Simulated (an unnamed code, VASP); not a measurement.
## One calculation of Sn, two programs

```xyz
2
Lattice="2.6625 0.0000 0.0000 -1.3312 2.3058 0.0000 0.0000 0.0000 4.3088" Properties=species:S:1:pos:R:3 pbc="T T T"
Sn    0.0000    1.5372    1.0772
Sn    1.3312    0.7686    3.2316
```

Alike in both runs: task relaxation of cell and atoms; functional PBE; k mesh 12 × 12 × 6; occupations gaussian, width 0.1 eV; no spin polarisation.

|  | VASP | unnamed code |
| --- | --- | --- |
| version | VASP 6.6.1 | unnamed code |
| potentials or method | VASP PAW PBE potentials, release 64 (Sn_d), cutoff 600 eV | scalar-relativistic, plane waves, PAW |
| valence electrons in the cell | 28 | 28 |

```tsv
	VASP	unnamed code	unnamed code less VASP
gap on the k mesh at the Fermi level, each at its own relaxed structure (eV)	none	none	-
relaxed volume (Å³/atom)	27.72	27.76	+0.037
relaxed length of the cell vector where the two differ most in proportion (Å)	3.407	3.410	+0.0024
```

A gap of «none» marks a metal or a gap that the smearing closes.

Noted on VASP's run: the volume moved by over 15 %.

Cost of the runs:

- unnamed code: 35 s of wall time on 1 thread of an Intel Xeon at 2.7 GHz, started by `dft run input.yaml --threads 1 --pin off --max-ram 2560MiB --backend cpu --events-out ev --progress --plain --runs-dir out`.

Each run was timed once on a host shared with other jobs, which can slow it. The unnamed code's time covers its whole relaxation, of 12 steps. The unnamed code was a development build. These times show the scale of the cost.
